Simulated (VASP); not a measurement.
Set up this calculation in VASP 6.6.1, as the native input.

- Task: single point
- Functional: PBEsol
- Potentials or basis: VASP PAW PBE potentials, release 64 (Si)
- Cutoff: 400 eV
- k mesh: 2 × 2 × 2
- Occupations: gaussian, width 0.02 eV
- Spin: no spin polarisation
- Dipole correction: no
- Further INCAR settings: ALGO = Normal; EDIFF = 1e-06; NBANDS = 48

The structure of Si (a cell with a defect) lies in POSCAR:

```
Si
1.0
    0.0000000000      5.4300000000      5.4300000000
    5.4300000000      0.0000000000      5.4300000000
    5.4300000000      5.4300000000      0.0000000000
Si
17
Direct
   -0.0095156538     -0.0013473297     -0.0026049724
    0.0591378453      0.1486203499      0.1473498158
   -0.0095270718     -0.0013406998      0.5159263352
    0.1392881215      0.1094969613      0.6268341621
   -0.0095221915      0.5171938306     -0.0026056169
    0.1392894107      0.6280929098      0.1082422652
    0.0708946593      0.4780302026      0.4767734807
    0.1392931860      0.6280996317      0.6268353591
    0.4396693370      0.0217514733      0.0205369245
    0.6185461326      0.1163435543      0.1151372928
    0.5112549724     -0.0270697053      0.5091927256
    0.6185245856      0.1164034070      0.6524442910
    0.5112572744      0.5104040516     -0.0282856354
    0.6185283610      0.6536605893      0.1151904236
    0.5112710866      0.5103465930      0.5091364641
    0.6902865562      0.6048780847      0.6036616943
    0.5647040516      0.3133594843      0.3121386740
```

The input as run:

INCAR

```
SYSTEM = Si
  PREC = Accurate
  ENCUT = 400
  EDIFF = 1E-6
  ISMEAR = 0
  SIGMA = 0.02
  LREAL = .False.
  LASPH = .True.
  NELM = 120
  ALGO = Normal
  ISIF = 2
  LWAVE = .False.
  LCHARG = .False.
  GGA = PS
  NBANDS = 48
  GGA_COMPAT = .False.
```

KPOINTS

```
regular mesh
0
Gamma
  2 2 2
  0 0 0
```

Potentials or basis: VASP PAW PBE potentials, release 64 (Si).

Launch:

```console
$ cat potpaw_PBE.64/Si/POTCAR > POTCAR
$ mpirun -np 1 vasp_std > vasp.out
```

It gave:

```json
{
  "Pressure": "2.5 GPa",
  "Largest force": "0.006 eV/Å",
  "Band gap on the k mesh": "0.11 eV"
}
```

Caveat: the k points lie up to 0.50 Å⁻¹ apart; the PAW data sets were made with another functional, which shifts forces and pressure a little.

It took 3.3 min on 1 thread of Intel Xeon 8481C, on a shared host, peak memory 0.34 GiB.
